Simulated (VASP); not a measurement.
# SnO (Cmm2) in VASP: single point with PBE

Aim: the single point of SnO with PBE.

All numbers are computed with VASP 6.6.1; they aren't measurements. Logs are shortened: lines on timing, memory, paths and dates and some standing lists are left out, and cuts for length are marked.

### Step 1. The cell of the first run

The structure is orthorhombic, space group Cmm2 (No. 35). Conventional cell: a = 5.229 Å, b = 5.336 Å, c = 4.691 Å, α = 90.00°, β = 90.00°, γ = 90.00°. Sn (site symmetry mm2) has 4 O at 1.94 Å within 2.6 Å. Within 2.9 Å of Sn (site symmetry mm2) lie 4 O at 2.21 Å. O (site symmetry 2) has 4 Sn at 1.94 to 2.21 Å and 4 O at 2.61 to 2.67 Å within 2.7 Å.

### Step 2. Single point, PBE (strained and its atoms moved)

The input, INCAR:

```
SYSTEM = SnO
ALGO     = Normal         ! electronic algorithm
EDIFF    = 1E-7           ! SCF threshold, eV
ENCUT    = 520            ! plane-wave cutoff, eV
GGA      = PE             ! functional
ISIF     = 2              ! what is computed and relaxed
ISMEAR   = 0              ! smearing method
LASPH    = .True.         ! aspherical terms in the spheres
LCHARG   = .False.        ! write CHGCAR
LREAL    = .False.        ! projectors in reciprocal space
LWAVE    = .False.        ! write WAVECAR
NBANDS   = 28             ! bands
NELM     = 100            ! most SCF steps
PREC     = Accurate       ! precision mode
SIGMA    = 0.1            ! smearing width, eV
```

The input, KPOINTS:

```
k-points
0
Gamma
  10 10 8
  0 0 0
```

The input, POSCAR:

```
SnO
1.0
    3.7351988600     -0.0380200000      0.0000000000
   -0.0380200000      3.7351988600      0.0000000000
    0.0000000000      0.0000000000      4.6908232800
Sn O
2 2
Direct
    0.0000000000      0.5000000000      0.1495006113
    0.5000000000      0.0000000000      0.7819087207
    0.0000000000      0.0000000000      0.0342953340
    0.5000000000      0.5000000000      0.0342953340
```

Potentials or basis: VASP PAW PBE potentials, release 64 (Sn_d, O).

Command:

```
cat potpaw_PBE.64/Sn_d/POTCAR potpaw_PBE.64/O/POTCAR > POTCAR
mpirun -np 1 vasp_std > vasp.out
```

OUTCAR:

```text
SYSTEM = SnO
   EDIFF = 1E-7
   ENCUT = 520
   GGA = PE
   ISIF = 2
   ISMEAR = 0
   LASPH = .True.
   LREAL = .False.
   NELM = 100
   PREC = Accurate

 ion  position               nearest neighbor table
   1  0.000  0.500  0.150-   3 1.94   4 1.94   3 1.94   4 1.94   2 3.13   2 3.13   2 3.18   2 3.18

   2  0.500  0.000  0.782-   3 2.21   4 2.21   4 2.21   3 2.21   1 3.13   1 3.13   1 3.18   1 3.18

   3  0.000  0.000  0.034-   1 1.94   1 1.94   2 2.21   2 2.21
   4  0.500  0.500  0.034-   1 1.94   1 1.94   2 2.21   2 2.21

  LATTYP: Found a base centered orthorhombic cell.
 ALAT       =     5.2286004863
 B/A-ratio  =     1.0205670331
 C/A-ratio  =     0.8971470076

  Lattice vectors:

 A1 = (   3.7351988600,  -0.0380200000,   0.0000000000)
 A2 = (  -0.0380200000,   3.7351988600,   0.0000000000)
 A3 = (   0.0000000000,   0.0000000000,   4.6908232800)

Analysis of symmetry for initial positions (statically):
=====================================================================
 Subroutine PRICEL returns:
 Original cell was already a primitive cell.

 Routine SETGRP: Setting up the symmetry group for a
 base centered orthorhombic supercell.

 Subroutine GETGRP returns: Found  4 space group operations
 (whereof  2 operations were pure point group operations)
 out of a pool of  8 trial point group operations.

The static configuration has the point symmetry C_2 .
 The point group associated with its full space group is C_2v.

Analysis of symmetry for dynamics (positions and initial velocities):
=====================================================================
 Subroutine PRICEL returns:
 Original cell was already a primitive cell.

 Routine SETGRP: Setting up the symmetry group for a
 base centered orthorhombic supercell.

 Subroutine GETGRP returns: Found  4 space group operations
 (whereof  2 operations were pure point group operations)
 out of a pool of  8 trial point group operations.

The dynamic configuration has the point symmetry C_2 .
 The point group associated with its full space group is C_2v.

 Subroutine INISYM returns: Found  4 space group operations
 (whereof  2 operations are pure point group operations),
 and found     1 'primitive' translations

----------------------------------------------------------------------------------------

                                     Primitive cell

  volume of cell :      65.4382

  direct lattice vectors                    reciprocal lattice vectors
     3.735198860 -0.038020000  0.000000000     0.267751104  0.002725396  0.000000000
    -0.038020000  3.735198860  0.000000000     0.002725396  0.267751104  0.000000000
     0.000000000  0.000000000  4.690823280     0.000000000  0.000000000  0.213182194

  length of vectors
     3.735392355  3.735392355  4.690823280     0.267764975  0.267764975  0.213182194

  position of ions in fractional coordinates (direct lattice)
     0.000000000  0.500000000  0.149500611
     0.500000000  0.000000000  0.781908721
     0.000000000  0.000000000  0.034295334
     0.500000000  0.500000000  0.034295334

  ion indices of the primitive-cell ions
   primitive index   ion index
                 1           1
                 2           2
                 3           3
                 4           4

----------------------------------------------------------------------------------------

 KPOINTS: k-points

Automatic generation of k-mesh.
 Grid dimensions read from file:
 generate k-points for:   10   10    8

 Generating k-lattice:

  Cartesian coordinates                     Fractional coordinates (reciprocal lattice)
     0.026775110  0.000272540  0.000000000     0.100000000  0.000000000  0.000000000
     0.000272540  0.026775110  0.000000000     0.000000000  0.100000000  0.000000000
     0.000000000  0.000000000  0.026647774     0.000000000  0.000000000  0.125000000

  Length of vectors
     0.026776497  0.026776497  0.026647774

  Shift w.r.t. Gamma in fractional coordinates (k-lattice)
     0.000000000  0.000000000  0.000000000

 Subroutine IBZKPT returns following result:
 ===========================================

 Found    155 irreducible k-points:

 Following reciprocal coordinates:
            Coordinates               Weight
  0.000000  0.000000  0.000000      1.000000
  0.100000  0.000000  0.000000      4.000000
  0.200000  0.000000  0.000000      4.000000
  0.300000  0.000000  0.000000      4.000000
  0.400000  0.000000  0.000000      4.000000
  0.500000  0.000000  0.000000      2.000000
[... 16 lines left out ...]
  0.300000  0.300000  0.000000      2.000000
  0.400000  0.300000  0.000000      4.000000
 [... further k-points ...]
   k-points           NKPTS =    155   k-points in BZ     NKDIM =    155   number of bands    NBANDS=     28
   number of dos      NEDOS =    301   number of ions     NIONS =      4
   total plane-waves  NPLWV =  28224
   dimension x,y,z NGX =    28 NGY =   28 NGZ =   36
   dimension x,y,z NGXF=    56 NGYF=   56 NGZF=   72
   ions per type =               2   2
   NGX,Y,Z   is equivalent  to a cutoff of  12.46, 12.46, 12.76 a.u.
   NGXF,Y,Z  is equivalent  to a cutoff of  24.92, 24.92, 25.52 a.u.
 SYSTEM =  SnO
   PREC   = accura    normal or accurate (medium, high low for compatibility)
   ISTART =      0    job   : 0-new  1-cont  2-samecut
   ICHARG =      2    charge: 1-file 2-atom 10-const
   ISPIN  =      1    spin polarized calculation?
   LNONCOLLINEAR =      F non collinear calculations
   LSORBIT =      F    spin-orbit coupling
   LASPH  =      T    aspherical Exc in radial PAW
   ENCUT  =  520.0 eV  38.22 Ry    6.18 a.u.   6.95  6.95  8.72*2*pi/ulx,y,z
   NELM   =    100;   NELMIN=  2; NELMDL= -5     # of ELM steps
   EDIFF  = 0.1E-06   stopping-criterion for ELM
   LREAL  =      F    real-space projection
   EDIFFG = 0.1E-05   stopping-criterion for IOM
   NSW    =      0    number of steps for IOM
   IBRION =     -1    ionic relax: 0-MD 1-quasi-New 2-CG
   NFREE  =      0    steps in history (QN), initial steepest desc. (CG)
   ISIF   =      2    stress and relaxation
   ISYM   =      2    0-nonsym 1-usesym 2-fastsym
   POTIM  = 0.5000    time-step for ionic-motion
   TEBEG  =    0.0;   TEEND  =   0.0 temperature during run
   PSTRESS=    0.0 pullay stress
   NELECT =      40.0000    total number of electrons
   NUPDOWN=      -1.0000    fix difference up-down
   EMIN   =  10.00;   EMAX   =-10.00  energy-range for DOS
   EFERMI =   0.00;   METHOD = LEGACY
   ISMEAR =     0;   SIGMA  =   0.10  broadening in eV -4-tet -1-fermi 0-gaus
   EFERMI_NEDOS =   21; number of points for ismear=-14 and -15
   IALGO  =     38    algorithm
   IMIX   =      4    mixing-type and parameters
     AMIX     =   0.40;   BMIX     =  1.00
     AMIX_MAG =   1.60;   BMIX_MAG =  1.00
  volume/ion in A,a.u.               =      16.36       110.40
  Fermi-wavevector in a.u.,A,eV,Ry     =   1.389369  2.625527 26.263960  1.930347
  Thomas-Fermi vector in A             =   2.513406
   LORBIT       =      0    0 simple, 1 ext, 2 COOP (PROOUT), +10 PAW based schemes
   GGA     = PE    functional components
   LHFCALC =     F    Hartree Fock is set to
   AEXX    =    0.0000 exact exchange contribution
   IVDW    =     0    specifies the selected vdW correction
   LEPSILON=     F    determine dielectric tensor
   LRPA    =     F    only Hartree local field effects (RPA)
 non-spin polarized calculation
 Gauss-broadening in eV      SIGMA  =   0.10
  energy-cutoff  :      520.00
  volume of cell :       65.44
 maximum number of plane-waves:      1784
   NGX = 13   NGY = 13   NGZ = 17

 number of electron      40.0000003 magnetization

 Free energy of the ion-electron system (eV)
  ---------------------------------------------------
  ext. energy  EPLUGINS =         0.00000000
  ---------------------------------------------------
  free energy    TOTEN  =       -19.33674850 eV

  energy without entropy =      -19.33650647  energy(sigma->0) =      -19.33662749

 E-fermi :   8.5320     XC(G=0): -10.4989

 val. band max:        8.4444691012   @ k =  -0.2000   0.2000   0.0000
 cond. band min:       8.5686651182   @ k =   0.0000   0.0000   0.5000
 fundamental gap:      0.1241960170
 Fermi energy:         8.5320183338

 k-point     1 :       0.0000    0.0000    0.0000
  band No.  band energies     occupation
      1     -15.5422      2.00000
      2     -15.1270      2.00000
      3     -13.8749      2.00000
      4     -13.8502      2.00000
      5     -13.8131      2.00000
      6     -13.8074      2.00000
[... 20 lines left out ...]
     27      16.3012      0.00000
     28      16.3934      0.00000

 k-point     2 :       0.1000    0.0000    0.0000
  band No.  band energies     occupation
      1     -15.5185      2.00000
      2     -15.0994      2.00000
      3     -13.8736      2.00000
      4     -13.8483      2.00000
      5     -13.8140      2.00000
      6     -13.8133      2.00000
[... 20 lines left out ...]
     27      16.4813      0.00000
     28      17.5086      0.00000

 k-point     3 :       0.2000    0.0000    0.0000
  band No.  band energies     occupation
      1     -15.4726      2.00000
      2     -15.0077      2.00000
      3     -13.8745      2.00000
      4     -13.8482      2.00000
      5     -13.8281      2.00000
      6     -13.8064      2.00000
[... 20 lines left out ...]
     27      16.7844      0.00000
     28      18.7827      0.00000

 k-point     4 :       0.3000    0.0000    0.0000
  band No.  band energies     occupation
      1     -15.4419      2.00000
      2     -14.8639      2.00000
      3     -13.8772      2.00000
      4     -13.8496      2.00000
      5     -13.8446      2.00000
      6     -13.7771      2.00000
[... 20 lines left out ...]
     27      17.1146      0.00000
     28      18.8554      0.00000

 k-point     5 :       0.4000    0.0000    0.0000
  band No.  band energies     occupation
      1     -15.4303      2.00000
      2     -14.7361      2.00000
      3     -13.8780      2.00000
      4     -13.8622      2.00000
      5     -13.8315      2.00000
      6     -13.7427      2.00000
[... 20 lines left out ...]
     27      17.2018      0.00000
     28      18.7372      0.00000

 k-point     6 :       0.5000    0.0000    0.0000
  band No.  band energies     occupation
      1     -15.4279      2.00000
      2     -14.6877      2.00000
      3     -13.8769      2.00000
      4     -13.8695      2.00000
      5     -13.8195      2.00000
      6     -13.7269      2.00000
[... 463 lines left out ...]
      5     -13.8114      2.00000
      6     -13.7701      2.00000
[... 20 lines left out ...]
     27      16.5178      0.00000
     28      18.5581      0.00000

 k-point    22 :      -0.2000    0.2000    0.0000
  band No.  band energies     occupation
      1     -15.3338      2.00000
      2     -14.9712      2.00000
      3     -13.8929      2.00000
      4     -13.8423      2.00000
      5     -13.8080      2.00000
      6     -13.7952      2.00000
[... 20 lines left out ...]
     27      17.0607      0.00000
     28      18.6547      0.00000

 k-point    23 :       0.3000    0.3000    0.0000
  band No.  band energies     occupation
      1     -15.1283      2.00000
      2     -14.8389      2.00000
      3     -13.8982      2.00000
      4     -13.8452      2.00000
      5     -13.7971      2.00000
      6     -13.7587      2.00000
[... 20 lines left out ...]
     27      16.4553      0.00000
     28      18.3233      0.00000

 k-point    24 :       0.4000    0.3000    0.0000
  band No.  band energies     occupation
      1     -15.0506      2.00000
      2     -14.7789      2.00000
      3     -13.9114      2.00000
      4     -13.8357      2.00000
      5     -13.7941      2.00000
      6     -13.7414      2.00000
[... 20 lines left out ...]
     27      16.6432      0.00000
     28      17.7695      0.00000

 [... further k-points ...]

------------------------ aborting loop because EDIFF is reached ----------------------------------------

  FORCE on cell =-STRESS in cart. coord.  units (eV):
  Direction    XX          YY          ZZ          XY          YZ          ZX
  --------------------------------------------------------------------------------------
  -------------------------------------------------------------------------------------
  Total       19.3572032     19.3572032      7.7487956      0.5481990      0.0000000      0.0000000
  in kB      473.9381426    473.9381426    189.7200624     13.4220008      0.0000000      0.0000000
  external PRESSURE =     379.1987825 kB  Pullay stress =       0.0000000 kB

 VOLUME and BASIS-vectors are now :
 -----------------------------------------------------------------------------
  energy-cutoff  :      520.00
  volume of cell :       65.44
      direct lattice vectors                 reciprocal lattice vectors
     3.735198860 -0.038020000  0.000000000     0.267751104  0.002725396  0.000000000
    -0.038020000  3.735198860  0.000000000     0.002725396  0.267751104  0.000000000
     0.000000000  0.000000000  4.690823280     0.000000000  0.000000000  0.213182194

 POSITION                                       TOTAL-FORCE (eV/Angst)
 -----------------------------------------------------------------------------------
     -0.01901      1.86760      0.70128        -0.000000      0.000000      8.848363
      1.86760     -0.01901      3.66780         0.000000      0.000000     -4.440025
      0.00000      0.00000      0.16087         0.000000      0.000000     -2.204169
      1.84859      1.84859      0.16087        -0.000000      0.000000     -2.204169
 -----------------------------------------------------------------------------------
    total drift:                                0.000000      0.000000     -0.000249

  FREE ENERGIE OF THE ION-ELECTRON SYSTEM (eV)
  ---------------------------------------------------
  free  energy   TOTEN  =       -19.3367485023 eV

  energy  without entropy=      -19.3365064714  energy(sigma->0) =      -19.33662749
```

Run time: 1.7 min. Hardware: 1 thread of AMD EPYC 9R45 (Zen 5), shared host; peak memory 0.31 GiB.

Results:

| Quantity | Value |
| --- | --- |
| Free energy | -19.3367 eV |
| Pressure | 37.9 GPa |
| Largest force | 8.848 eV/Å |
| Band gap on the k mesh | 0.12 eV (least direct gap 0.83 eV) |

Forces in eV/Å, atoms in the order of the input:
```
Sn   0.000  0.000  8.848
Sn   0.000  0.000 -4.440
O    0.000  0.000 -2.204
O    0.000  0.000 -2.204
```

Stress tensor (GPa, compression positive):
```
47.39  1.34  0.00
 1.34 47.39  0.00
 0.00  0.00 18.97
```

Levels at points of the mesh, in eV from the valence-band top:
```tsv
k point	band 17	band 18	band 19	band 20	band 21	band 22	band 23	band 24
(0.00, 0.00, 0.00)	-5.61	-5.31	-4.91	-0.85	1.65	3.33	4.32	4.47
(0.50, 0.00, 0.00)	-6.54	-6.40	-3.07	-1.54	2.65	3.61	4.35	5.43
(0.50, 0.50, 0.00)	-4.36	-4.18	-2.34	-0.22	0.62	0.62	3.34	4.28
(0.00, 0.00, 0.50)	-5.31	-4.97	-3.34	-1.80	0.12	3.38	3.44	3.50
(0.50, 0.00, 0.50)	-6.80	-6.50	-2.50	-0.67	1.74	2.82	4.93	5.74
(0.50, 0.50, 0.50)	-4.36	-4.18	-3.15	-1.34	2.33	2.34	4.47	4.59
```

Caveat: the cell differs from its parent crystal (strained and its atoms moved); the stress differs along the axes, from 19 to 47 GPa; semilocal functionals underestimate gaps, and a narrow one can read as zero; spin-orbit coupling is left out, which moves the levels of the heavy elements; forces of over 1 eV/Å act on the atoms, so gaps and moduli don't describe the material at rest. A k mesh can miss the band edges.
